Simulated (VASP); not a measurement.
# BN (P6_3mc) in VASP: single point with PBEsol

Aim: the single point of BN with PBEsol.

Everything below comes from runs of VASP 6.6.1. Logs are shortened: lines on timing, memory, paths and dates and some standing lists are left out, and cuts for length are marked.

## Step 1: The cell of the first run

It takes space group P6_3mc (No. 186, hexagonal). Conventional cell: a = 2.550 Å, b = 2.550 Å, c = 4.210 Å, α = 90.00°, β = 90.00°, γ = 120.00°. Within 2.2 Å of B (site symmetry 3m) lie 5 N at 1.47 to 2.16 Å. N (site symmetry 3m) has 5 B at 1.47 to 2.16 Å within 2.2 Å.

## Step 2: Single point, PBEsol (atoms moved along the polar distortion)

The input, INCAR:

```
SYSTEM = BN
ALGO = Normal ; EDIFF = 1E-6
ENCUT = 600 ; GGA = PS
GGA_COMPAT = .FALSE. ; ISIF = 2
ISMEAR = 0 ; LASPH = .TRUE.
LCHARG = .TRUE. ; LELF = .TRUE.
LREAL = .FALSE. ; LVHAR = .TRUE.
LWAVE = .FALSE. ; NBANDS = 16
NELM = 120 ; PREC = Accurate
SIGMA = 0.01
```

The input, KPOINTS:

```
k-points
0
G
  12 12 6
  0 0 0
```

The input, POSCAR:

```
BN
1.0
    2.5500000000      0.0000000000      0.0000000000
   -1.2750000000      2.2083647797      0.0000000000
    0.0000000000      0.0000000000      4.2100000000
B N
2 2
Direct
    0.3333333333      0.6666666667     -0.0567277563
    0.6666666667      0.3333333333      0.4432722437
    0.3333333333      0.6666666667      0.4307277563
    0.6666666667      0.3333333333      0.9307277563
```

Potentials or basis: VASP PAW PBE potentials, release 64 (B, N).

The run is started by

```sh
> cat potpaw_PBE.64/B/POTCAR potpaw_PBE.64/N/POTCAR > POTCAR
> mpirun -np 1 vasp_std > vasp.out
```

OUTCAR:

```text
SYSTEM = BN
   EDIFF = 1E-6
   ENCUT = 600
   GGA = PS
   ISIF = 2
   ISMEAR = 0
   LASPH = .TRUE.
   LREAL = .FALSE.
   NELM = 120
   PREC = Accurate

 ion  position               nearest neighbor table
   1  0.333  0.667  0.943-   4 1.47   4 1.47   4 1.47
   2  0.667  0.333  0.443-   3 1.47   3 1.47   3 1.47
   3  0.333  0.667  0.431-   2 1.47   2 1.47   2 1.47
   4  0.667  0.333  0.931-   1 1.47   1 1.47   1 1.47

  LATTYP: Found a hexagonal cell.
 ALAT       =     2.5500000000
 C/A-ratio  =     1.6509803922

  Lattice vectors:

 A1 = (   2.5500000000,   0.0000000000,   0.0000000000)
 A2 = (  -1.2750000000,   2.2083647797,   0.0000000000)
 A3 = (   0.0000000000,   0.0000000000,   4.2100000000)

Analysis of symmetry for initial positions (statically):
=====================================================================
 Subroutine PRICEL returns:
 Original cell was already a primitive cell.

 Routine SETGRP: Setting up the symmetry group for a
 hexagonal supercell.

 Subroutine GETGRP returns: Found 12 space group operations
 (whereof  6 operations were pure point group operations)
 out of a pool of 24 trial point group operations.

The static configuration has the point symmetry C_3v.
 The point group associated with its full space group is C_6v.

Analysis of symmetry for dynamics (positions and initial velocities):
=====================================================================
 Subroutine PRICEL returns:
 Original cell was already a primitive cell.

 Routine SETGRP: Setting up the symmetry group for a
 hexagonal supercell.

 Subroutine GETGRP returns: Found 12 space group operations
 (whereof  6 operations were pure point group operations)
 out of a pool of 24 trial point group operations.

The dynamic configuration has the point symmetry C_3v.
 The point group associated with its full space group is C_6v.

 Subroutine INISYM returns: Found 12 space group operations
 (whereof  6 operations are pure point group operations),
 and found     1 'primitive' translations

----------------------------------------------------------------------------------------

                                     Primitive cell

  volume of cell :      23.7079

  direct lattice vectors                    reciprocal lattice vectors
     2.550000000  0.000000000  0.000000000     0.392156863  0.226411870  0.000000000
    -1.275000000  2.208364780  0.000000000     0.000000000  0.452823741  0.000000000
     0.000000000  0.000000000  4.210000000     0.000000000  0.000000000  0.237529691

[... 90 lines left out ...]
   NSW    =      0    number of steps for IOM
   IBRION =     -1    ionic relax: 0-MD 1-quasi-New 2-CG
   NFREE  =      0    steps in history (QN), initial steepest desc. (CG)
   ISIF   =      2    stress and relaxation
   ISYM   =      2    0-nonsym 1-usesym 2-fastsym
   POTIM  = 0.5000    time-step for ionic-motion
   TEBEG  =    0.0;   TEEND  =   0.0 temperature during run
   PSTRESS=    0.0 pullay stress
   NELECT =      16.0000    total number of electrons
   NUPDOWN=      -1.0000    fix difference up-down
   EMIN   =  10.00;   EMAX   =-10.00  energy-range for DOS
   EFERMI =   0.00;   METHOD = LEGACY
   ISMEAR =     0;   SIGMA  =   0.01  broadening in eV -4-tet -1-fermi 0-gaus
   EFERMI_NEDOS =   21; number of points for ismear=-14 and -15
   IALGO  =     38    algorithm
   IMIX   =      4    mixing-type and parameters
     AMIX     =   0.40;   BMIX     =  1.00
     AMIX_MAG =   1.60;   BMIX_MAG =  1.00
  volume/ion in A,a.u.               =       5.93        40.00
  Fermi-wavevector in a.u.,A,eV,Ry     =   1.435987  2.713622 28.056005  2.062058
  Thomas-Fermi vector in A             =   2.555225
   LORBIT       =      0    0 simple, 1 ext, 2 COOP (PROOUT), +10 PAW based schemes
   GGA     = PS    functional components
   LHFCALC =     F    Hartree Fock is set to
   AEXX    =    0.0000 exact exchange contribution
   IVDW    =     0    specifies the selected vdW correction
   LEPSILON=     F    determine dielectric tensor
   LRPA    =     F    only Hartree local field effects (RPA)
 non-spin polarized calculation
 Gauss-broadening in eV      SIGMA  =   0.01
  energy-cutoff  :      600.00
  volume of cell :       23.71
 maximum number of plane-waves:       805
   NGX = 11   NGY = 11   NGZ = 17

 number of electron      16.0000004 magnetization

 Free energy of the ion-electron system (eV)
  ---------------------------------------------------
  ext. energy  EPLUGINS =         0.00000000
  ---------------------------------------------------
  free energy    TOTEN  =       -34.82928972 eV

  energy without entropy =      -34.82928972  energy(sigma->0) =      -34.82928972

 E-fermi :   8.8370     XC(G=0): -12.9599

 val. band max:        8.7699372623   @ k =   0.0833   0.0833   0.0000
 cond. band min:      11.8215724128   @ k =   0.5000   0.0000   0.3333
 fundamental gap:      3.0516351505
 Fermi energy:         8.8369841871

 k-point     1 :       0.0000    0.0000    0.0000
  band No.  band energies     occupation
      1     -12.9753      2.00000
      2      -8.7303      2.00000
      3      -2.8585      2.00000
      4       4.4287      2.00000
      5       4.4287      2.00000
      6       5.8816      2.00000
[... 433 lines left out ...]
      3      -1.4355      2.00000
      4       0.5679      2.00000
      5       0.8714      2.00000
      6       2.1534      2.00000
[... 8 lines left out ...]
     15      23.3601      0.00000
     16      24.5542      0.00000

 [... further k-points ...]

------------------------ aborting loop because EDIFF is reached ----------------------------------------

  FORCE on cell =-STRESS in cart. coord.  units (eV):
  Direction    XX          YY          ZZ          XY          YZ          ZX
  --------------------------------------------------------------------------------------
  -------------------------------------------------------------------------------------
  Total        0.3342535      0.3342535      9.5295901      0.0000000      0.0000000      0.0000000
  in kB       22.5888165     22.5888165    644.0086728      0.0000000      0.0000000      0.0000000
  external PRESSURE =     229.7287686 kB  Pullay stress =       0.0000000 kB

 VOLUME and BASIS-vectors are now :
 -----------------------------------------------------------------------------
  energy-cutoff  :      600.00
  volume of cell :       23.71
      direct lattice vectors                 reciprocal lattice vectors
     2.550000000  0.000000000  0.000000000     0.392156863  0.226411870  0.000000000
    -1.275000000  2.208364780  0.000000000     0.000000000  0.452823741  0.000000000
     0.000000000  0.000000000  4.210000000     0.000000000  0.000000000  0.237529691

 POSITION                                       TOTAL-FORCE (eV/Angst)
 -----------------------------------------------------------------------------------
     -0.00000      1.47224      3.97118        -0.000000     -0.000000      0.770980
      1.27500      0.73612      1.86618         0.000000     -0.000000      0.770980
     -0.00000      1.47224      1.81336         0.000000     -0.000000     -0.770980
      1.27500      0.73612      3.91836        -0.000000      0.000000     -0.770980
 -----------------------------------------------------------------------------------
    total drift:                                0.000000      0.000000     -0.000222

  FREE ENERGIE OF THE ION-ELECTRON SYSTEM (eV)
  ---------------------------------------------------
  free  energy   TOTEN  =       -34.8292897241 eV

  energy  without entropy=      -34.8292897241  energy(sigma->0) =      -34.82928972
```

OSZICAR:

```text
N       E                     dE             d eps       ncg     rms          rms(c)
DAV:   1     0.471776660662E+02    0.47178E+02   -0.91404E+03  2432   0.110E+03
DAV:   2    -0.347308053467E+02   -0.81908E+02   -0.76094E+02  3504   0.263E+02
DAV:   3    -0.373684225977E+02   -0.26376E+01   -0.26300E+01  2808   0.439E+01
DAV:   4    -0.373754502098E+02   -0.70276E-02   -0.70266E-02  2984   0.249E+00
DAV:   5    -0.373754759143E+02   -0.25704E-04   -0.25704E-04  2800   0.133E-01    0.105E+01
DAV:   6    -0.350410360673E+02    0.23344E+01   -0.29603E+00  3080   0.162E+01    0.476E+00
DAV:   7    -0.348734850380E+02    0.16755E+00   -0.44183E-01  3096   0.535E+00    0.291E+00
DAV:   8    -0.348317689830E+02    0.41716E-01   -0.66977E-02  3104   0.204E+00    0.343E-01
DAV:   9    -0.348291797422E+02    0.25892E-02   -0.51813E-03  2936   0.757E-01    0.134E-01
DAV:  10    -0.348292836066E+02   -0.10386E-03   -0.37168E-04  3000   0.173E-01    0.178E-02
DAV:  11    -0.348292889604E+02   -0.53538E-05   -0.15378E-05  3096   0.353E-02    0.933E-03
DAV:  12    -0.348292897241E+02   -0.76373E-06   -0.20697E-06  2504   0.128E-02
   1 F= -.34829290E+02 E0= -.34829290E+02  d E =-.117562E-23
```

stdout:

```text
POSCAR found type information on POSCAR B N
 POSCAR found :  2 types and       4 ions
 scaLAPACK will be used
 -----------------------------------------------------------------------------
|                                                                             |
|                                                                             |
|     You enforced a specific xc type in the INCAR file but a different       |
|     I HOPE YOU KNOW WHAT YOU ARE DOING!                                     |
|                                                                             |
 -----------------------------------------------------------------------------

 LDA part: xc-table for (Slater+PW92), standard interpolation
 POSCAR, INCAR and KPOINTS ok, starting setup
 FFT: planning ... GRIDC
 FFT: planning ... GRID_SOFT
 FFT: planning ... GRID
 WAVECAR not read
 entering main loop
```

Run time: 29 s. Hardware: 1 thread of Intel Xeon 8481C, shared host; peak memory 0.15 GiB.

Results:

- Free energy: -34.8293 eV
- Pressure: 23.0 GPa
- Largest force: 0.771 eV/Å
- Band gap on the k mesh: 3.05 eV (least direct gap 4.81 eV)

Forces on the atoms (eV/Å):
```
B    0.000  0.000  0.771
B    0.000  0.000  0.771
N    0.000  0.000 -0.771
N    0.000  0.000 -0.771
```

Caveat: the cell differs from its parent crystal (atoms moved along the polar distortion); the stress differs along the axes, from 2 to 64 GPa; the PAW data sets were made with another functional, which shifts forces and pressure a little.
